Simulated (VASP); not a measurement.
# MgS (F-43m) in VASP: single point with HSE06

Aim: the single point of MgS with HSE06.

Everything below comes from runs of VASP 6.6.1. Logs are shortened: lines on timing, memory, paths and dates and some standing lists are left out, and cuts for length are marked.

## (1) The cell of the first run

Symmetry: F-43m, No. 216, cubic system. The conventional cell has a = 5.652 Å, b = 5.652 Å, c = 5.652 Å, α = 90.00°, β = 90.00°, γ = 90.00°. Within 3.2 Å of Mg (site symmetry -43m) lie 4 S at 2.45 Å. Within 3.2 Å of S (site symmetry -43m) lie 4 Mg at 2.45 Å.

## (2) Single point, HSE06

Input file POSCAR:

```
MgS
1.0
    0.0000000000      2.8258920338      2.8258920338
    2.8258920338      0.0000000000      2.8258920338
    2.8258920338      2.8258920338      0.0000000000
Mg S
1 1
Direct
    0.0000000000      0.0000000000      0.0000000000
    0.2500000000      0.2500000000      0.2500000000
```

Input file INCAR.step1:

```
PREC = Accurate
ENCUT = 520
EDIFF = 1E-5
ISMEAR = 0
SIGMA = 0.01
LREAL = False
LASPH = True
NELM = 120
ALGO = Normal
ISIF = 2
LWAVE = True
LCHARG = False
NBANDS = 11
GGA = PE
GGA_COMPAT = False
```

Input file INCAR.step2:

```
PREC = Accurate
ENCUT = 520
EDIFF = 1E-6
ISMEAR = 0
SIGMA = 0.01
LREAL = False
LASPH = True
NELM = 120
ALGO = Normal
ISIF = 2
LWAVE = False
LCHARG = False
GGA = PE
LHFCALC = True
HFSCREEN = 0.2079
PRECFOCK = Normal
NBANDS = 11
ISTART = 1
GGA_COMPAT = False
```

Input file KPOINTS:

```
Automatic mesh
0
Gamma
  6 6 6
```

Potentials or basis: VASP PAW PBE potentials, release 64 (Mg, S).

On the command line:

```bash
$ cat potpaw_PBE.64/Mg/POTCAR potpaw_PBE.64/S/POTCAR > POTCAR
$ cp INCAR.step1 INCAR
$ mpirun -np 1 vasp_std > vasp.out
$ cp INCAR.step2 INCAR
$ mpirun -np 1 vasp_std > vasp.out
```

OUTCAR:

```text
PREC = Accurate
   ENCUT = 520
   EDIFF = 1E-6
   ISMEAR = 0
   LREAL = False
   LASPH = True
   NELM = 120
   ISIF = 2
   GGA = PE
   LHFCALC = True
   HFSCREEN = 0.2079
   PRECFOCK = Normal
   ISTART = 1

 ion  position               nearest neighbor table
   1  0.000  0.000  0.000-   2 2.45   2 2.45   2 2.45   2 2.45
   2  0.250  0.250  0.250-   1 2.45   1 2.45   1 2.45   1 2.45

  LATTYP: Found a face centered cubic cell.
 ALAT       =     5.6517840676

  Lattice vectors:

 A1 = (   0.0000000000,   2.8258920338,   2.8258920338)
 A2 = (   2.8258920338,   0.0000000000,   2.8258920338)
 A3 = (   2.8258920338,   2.8258920338,   0.0000000000)

Analysis of symmetry for initial positions (statically):
=====================================================================
 Subroutine PRICEL returns:
 Original cell was already a primitive cell.

 Routine SETGRP: Setting up the symmetry group for a
 face centered cubic supercell.

 Subroutine GETGRP returns: Found 24 space group operations
 (whereof 24 operations were pure point group operations)
 out of a pool of 48 trial point group operations.

The static configuration has the point symmetry T_d .

Analysis of symmetry for dynamics (positions and initial velocities):
=====================================================================
 Subroutine PRICEL returns:
 Original cell was already a primitive cell.

 Routine SETGRP: Setting up the symmetry group for a
 face centered cubic supercell.

 Subroutine GETGRP returns: Found 24 space group operations
 (whereof 24 operations were pure point group operations)
 out of a pool of 48 trial point group operations.

The dynamic configuration has the point symmetry T_d .

 Subroutine INISYM returns: Found 24 space group operations
 (whereof 24 operations are pure point group operations),
 and found     1 'primitive' translations

----------------------------------------------------------------------------------------

                                     Primitive cell

  volume of cell :      45.1333

  direct lattice vectors                    reciprocal lattice vectors
     0.000000000  2.825892034  2.825892034    -0.176935281  0.176935281  0.176935281
     2.825892034  0.000000000  2.825892034     0.176935281 -0.176935281  0.176935281
     2.825892034  2.825892034  0.000000000     0.176935281  0.176935281 -0.176935281

  length of vectors
     3.996414840  3.996414840  3.996414840     0.306460896  0.306460896  0.306460896

  position of ions in fractional coordinates (direct lattice)
     0.000000000  0.000000000  0.000000000
     0.250000000  0.250000000  0.250000000

  ion indices of the primitive-cell ions
   primitive index   ion index
                 1           1
                 2           2

----------------------------------------------------------------------------------------

 KPOINTS: Automatic mesh

Automatic generation of k-mesh.
 Grid dimensions read from file:
 generate k-points for:    6    6    6

 Generating k-lattice:

  Cartesian coordinates                     Fractional coordinates (reciprocal lattice)
    -0.029489213  0.029489213  0.029489213     0.166666667  0.000000000  0.000000000
     0.029489213 -0.029489213  0.029489213     0.000000000  0.166666667  0.000000000
     0.029489213  0.029489213 -0.029489213     0.000000000  0.000000000  0.166666667

  Length of vectors
     0.051076816  0.051076816  0.051076816

  Shift w.r.t. Gamma in fractional coordinates (k-lattice)
     0.000000000  0.000000000  0.000000000

 Subroutine IBZKPT returns following result:
 ===========================================

 Found     16 irreducible k-points:

 Following reciprocal coordinates:
            Coordinates               Weight
  0.000000  0.000000  0.000000      1.000000
  0.166667  0.000000  0.000000      8.000000
  0.333333  0.000000  0.000000      8.000000
  0.500000  0.000000  0.000000      4.000000
  0.166667  0.166667  0.000000      6.000000
  0.333333  0.166667  0.000000     24.000000
[... 8 lines left out ...]
 -0.333333  0.333333  0.166667     24.000000
 -0.333333  0.500000  0.166667     12.000000
   k-points           NKPTS =     16   k-points in BZ     NKDIM =    216   number of bands    NBANDS=     11
   number of dos      NEDOS =    301   number of ions     NIONS =      2
   total plane-waves  NPLWV =  27000
   dimension x,y,z NGX =    30 NGY =   30 NGZ =   30
   dimension x,y,z NGXF=    60 NGYF=   60 NGZF=   60
   ions per type =               1   1
   NGX,Y,Z   is equivalent  to a cutoff of  12.48, 12.48, 12.48 a.u.
   NGXF,Y,Z  is equivalent  to a cutoff of  24.96, 24.96, 24.96 a.u.
 SYSTEM =  unknown system
   PREC   = accura    normal or accurate (medium, high low for compatibility)
   ISTART =      1    job   : 0-new  1-cont  2-samecut
   ICHARG =      0    charge: 1-file 2-atom 10-const
   ISPIN  =      1    spin polarized calculation?
   LNONCOLLINEAR =      F non collinear calculations
   LSORBIT =      F    spin-orbit coupling
   LASPH  =      T    aspherical Exc in radial PAW
   ENCUT  =  520.0 eV  38.22 Ry    6.18 a.u.   7.43  7.43  7.43*2*pi/ulx,y,z
   NELM   =    120;   NELMIN=  2; NELMDL=  0     # of ELM steps
   EDIFF  = 0.1E-05   stopping-criterion for ELM
   LREAL  =      F    real-space projection
   EDIFFG = 0.1E-04   stopping-criterion for IOM
   NSW    =      0    number of steps for IOM
   IBRION =     -1    ionic relax: 0-MD 1-quasi-New 2-CG
   NFREE  =      0    steps in history (QN), initial steepest desc. (CG)
   ISIF   =      2    stress and relaxation
   ISYM   =      3    0-nonsym 1-usesym 2-fastsym
   POTIM  = 0.5000    time-step for ionic-motion
   TEBEG  =    0.0;   TEEND  =   0.0 temperature during run
   PSTRESS=    0.0 pullay stress
   NELECT =       8.0000    total number of electrons
   NUPDOWN=      -1.0000    fix difference up-down
   EMIN   =  10.00;   EMAX   =-10.00  energy-range for DOS
   EFERMI =   0.00;   METHOD = LEGACY
   ISMEAR =     0;   SIGMA  =   0.01  broadening in eV -4-tet -1-fermi 0-gaus
   EFERMI_NEDOS =   21; number of points for ismear=-14 and -15
   IALGO  =     38    algorithm
   IMIX   =      1    mixing-type and parameters
     AMIX     =   0.40;   BMIX     =  1.00
     AMIX_MAG =   1.60;   BMIX_MAG =  1.00
  volume/ion in A,a.u.               =      22.57       152.29
  Fermi-wavevector in a.u.,A,eV,Ry     =   0.919615  1.737820 11.506329  0.845691
  Thomas-Fermi vector in A             =   2.044828
   LORBIT       =      0    0 simple, 1 ext, 2 COOP (PROOUT), +10 PAW based schemes
   GGA     = PE    functional components
   LHFCALC =     T    Hartree Fock is set to
   PRECFOCK=normal    Normal, Fast or Accurate (Low or Medium for compatibility)
   ENCUT4O =  -1.0   cutoff for four orbital integrals eV
   NKREDX  =     1    reduce k-point grid by
   NKREDY  =     1    reduce k-point grid by
   NKREDZ  =     1    reduce k-point grid by
   AEXX    =    0.2500 exact exchange contribution
   HFSCREEN=    0.2079 screening length (either q_TF or 0.3 A-1)
   HFSCREENC=   0.2079 screening length for correlation (either q_TF or 0.3 A-1)
   ENCUTFOCK=  -1.0 apply spherical cutoff to Coloumb kernel
   IVDW    =     0    specifies the selected vdW correction
   LEPSILON=     F    determine dielectric tensor
   LRPA    =     F    only Hartree local field effects (RPA)
 non-spin polarized calculation
 Gauss-broadening in eV      SIGMA  =   0.01
  energy-cutoff  :      520.00
  volume of cell :       45.13
 maximum number of plane-waves:      1243
 NGX is ok and might be reduce to    30

 number of electron       8.0000001 magnetization

 Free energy of the ion-electron system (eV)
  ---------------------------------------------------
  ext. energy  EPLUGINS =         0.00000000
  ---------------------------------------------------
  free energy    TOTEN  =        -9.84565316 eV

  energy without entropy =       -9.84565316  energy(sigma->0) =       -9.84565316

 E-fermi :   0.4312     XC(G=0):  -7.0359

 val. band max:        0.3630509518   @ k =   0.0000   0.0000   0.0000
 cond. band min:       4.9025114784   @ k =   0.0000   0.0000   0.0000
 fundamental gap:      4.5394605266
 Fermi energy:         0.4312142741

 k-point     1 :       0.0000    0.0000    0.0000
  band No.  band energies     occupation
      1     -12.0791      2.00000
      2       0.3631      2.00000
      3       0.3631      2.00000
      4       0.3631      2.00000
      5       4.9025      0.00000
      6       9.5623      0.00000
      7       9.5623      0.00000
      8       9.5623      0.00000
      9      12.5740      0.00000
     10      12.5740      0.00000
     11      15.4544      0.00000

 k-point     2 :       0.1667    0.0000    0.0000
  band No.  band energies     occupation
      1     -11.9108      2.00000
      2      -0.7601      2.00000
      3       0.2648      2.00000
      4       0.2648      2.00000
      5       5.9293      0.00000
      6       9.3011      0.00000
      7       9.8305      0.00000
      8       9.8305      0.00000
      9      11.9306      0.00000
     10      11.9306      0.00000
     11      14.4321      0.00000

 k-point     3 :       0.3333    0.0000    0.0000
  band No.  band energies     occupation
      1     -11.5342      2.00000
      2      -2.3665      2.00000
      3       0.0849      2.00000
      4       0.0849      2.00000
      5       6.6419      0.00000
      6       9.5129      0.00000
      7       9.5129      0.00000
      8       9.8108      0.00000
      9      12.9633      0.00000
     10      12.9633      0.00000
     11      13.7997      0.00000
[... 155 lines left out ...]
 k-point    15 :      -0.3333    0.3333    0.1667
  band No.  band energies     occupation
      1     -11.1313      2.00000
      2      -2.4014      2.00000
      3      -1.4431      2.00000
      4      -0.6063      2.00000
      5       7.2028      0.00000
      6       8.6176      0.00000
      7      10.0947      0.00000
      8      10.9739      0.00000
      9      13.0278      0.00000
     10      14.9098      0.00000
     11      16.2443      0.00000

 k-point    16 :      -0.3333    0.5000    0.1667
  band No.  band energies     occupation
      1     -11.0666      2.00000
      2      -2.3655      2.00000
      3      -1.3338      2.00000
      4      -0.9968      2.00000
      5       6.3654      0.00000
      6       8.3983      0.00000
      7      11.0827      0.00000
      8      11.1413      0.00000
      9      14.4315      0.00000
     10      15.7470      0.00000
     11      15.8571      0.00000

------------------------ aborting loop because EDIFF is reached ----------------------------------------

  FORCE on cell =-STRESS in cart. coord.  units (eV):
  Direction    XX          YY          ZZ          XY          YZ          ZX
  --------------------------------------------------------------------------------------
  -------------------------------------------------------------------------------------
  Total        0.0519003      0.0519003      0.0519003      0.0000000      0.0000000      0.0000000
  in kB        1.8423987      1.8423987      1.8423987      0.0000000      0.0000000      0.0000000
  external PRESSURE =       1.8423987 kB  Pullay stress =       0.0000000 kB

 VOLUME and BASIS-vectors are now :
 -----------------------------------------------------------------------------
  energy-cutoff  :      520.00
  volume of cell :       45.13
      direct lattice vectors                 reciprocal lattice vectors
     0.000000000  2.825892034  2.825892034    -0.176935281  0.176935281  0.176935281
     2.825892034  0.000000000  2.825892034     0.176935281 -0.176935281  0.176935281
     2.825892034  2.825892034  0.000000000     0.176935281  0.176935281 -0.176935281

 POSITION                                       TOTAL-FORCE (eV/Angst)
 -----------------------------------------------------------------------------------
      0.00000      0.00000      0.00000        -0.000000     -0.000000     -0.000000
      1.41295      1.41295      1.41295         0.000000      0.000000      0.000000
 -----------------------------------------------------------------------------------
    total drift:                                0.000000     -0.000000     -0.000000

  FREE ENERGIE OF THE ION-ELECTRON SYSTEM (eV)
  ---------------------------------------------------
  free  energy   TOTEN  =        -9.8456531605 eV

  energy  without entropy=       -9.8456531605  energy(sigma->0) =       -9.84565316
```

It took 15 min on 1 thread of Oxide Virtual Turin-like, shared host; peak memory 0.26 GiB.

Results:

| Item | Value |
| --- | --- |
| Free energy | -9.8457 eV |
| Pressure | 0.2 GPa |
| Band gap on the k mesh | 4.54 eV |

Caveat: the PAW data sets were made with another functional, which shifts forces and pressure a little. A k mesh can miss the band edges.
